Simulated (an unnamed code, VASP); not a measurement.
CaF2: VASP beside the unnamed code

INCAR

```
SYSTEM = CaF2
ALGO = Normal
EDIFF = 1E-7
EDIFFG = -0.001
ENCUT = 600
GGA_COMPAT = .FALSE.
IBRION = 2
ISIF = 3
ISMEAR = 0
LASPH = .TRUE.
LCHARG = .FALSE.
LREAL = .FALSE.
LWAVE = .FALSE.
NELM = 120
NELMIN = 4
NSW = 80
PREC = Accurate
SIGMA = 0.01
```

KPOINTS

```
k-points
0
G
  8 8 8
  0 0 0
```

Contents of POSCAR:

```
CaF2
1.0
    0.0000000000      2.6627662695      2.6627662695
    2.6627662695      0.0000000000      2.6627662695
    2.6627662695      2.6627662695      0.0000000000
Ca F
1 2
Direct
    0.0000000000      0.0000000000      0.0000000000
    0.2500000000      0.2500000000      0.2500000000
    0.7500000000      0.7500000000      0.7500000000
```

Input for the unnamed code:

```yaml
crystal:
  lattice:
    - [0.0, 2.6627662695, 2.6627662695]
    - [2.6627662695, 0.0, 2.6627662695]
    - [2.6627662695, 2.6627662695, 0.0]
  atoms:
    - { symbol: Ca, position: [0.0, 0.0, 0.0] }
    - { symbol: F, position: [0.25, 0.25, 0.25] }
    - { symbol: F, position: [0.75, 0.75, 0.75] }
basis:
  ecutwfc: 420
kpoints:
  mp_grid: { grid: [8, 8, 8] }
hamiltonian:
  xc: lda
  pseudopotentials: { kind: paw, paw: { folder: soft_1 } }
scf:
  occupations: { method: fixed }
output:
  forces: true
  stress: true
  eigenvalues: true
  write_density: true
  write_potential: true
  elf: true
  volumetric_format: npy
relax:
  adjacent_minimum: "off"
  f_tol: 0.001
  max_steps: 60
  cell: { stress_tol: 0.01 }
```

Alike in both runs: task relaxation of cell and atoms; functional LDA; k mesh 8 × 8 × 8; no spin polarisation.

```csv
,VASP,unnamed code
version,VASP 6.6.1,unnamed code
potentials or method,"VASP PAW LDA potentials, release 64 (Ca_sv, F), cutoff 600 eV","scalar-relativistic, plane waves, PAW"
occupations,"gaussian, width 0.01 eV",fixed
valence electrons in the cell,24,24
```

VASP gave:

- gap on the k mesh at the Fermi level, each at its own relaxed structure (eV): 7.33
- relaxed volume (Å³/atom): 12.65
- relaxed cell length with the largest relative difference (Å): 3.772

Which values does the unnamed code return?

gap on the k mesh at the Fermi level, each at its own relaxed structure (eV): 7.38; relaxed volume (Å³/atom): 12.59; relaxed cell length with the largest relative difference (Å): 3.766.

LDA's correlation is that of Perdew and Zunger in VASP and of Perdew and Wang (1992) in the unnamed code.

How long it took:

|  | VASP | unnamed code |
| --- | --- | --- |
| wall time | not given | 0.82 s |
| run on | 1 core | 4 threads |
| processor | Intel Xeon 8259CL | AMD EPYC 7R43 (Zen 3) |
| launch command | `mpirun -np 1 vasp_std > vasp.out` | `dft run input.yaml --threads 4 --pin off --max-ram 10240MiB --backend cpu --events-out ev --progress --plain --runs-dir out` |

Each run was timed once on a host shared with other jobs, which can slow it. The unnamed code's time covers its whole relaxation, of 2 steps. The unnamed code was a development build.
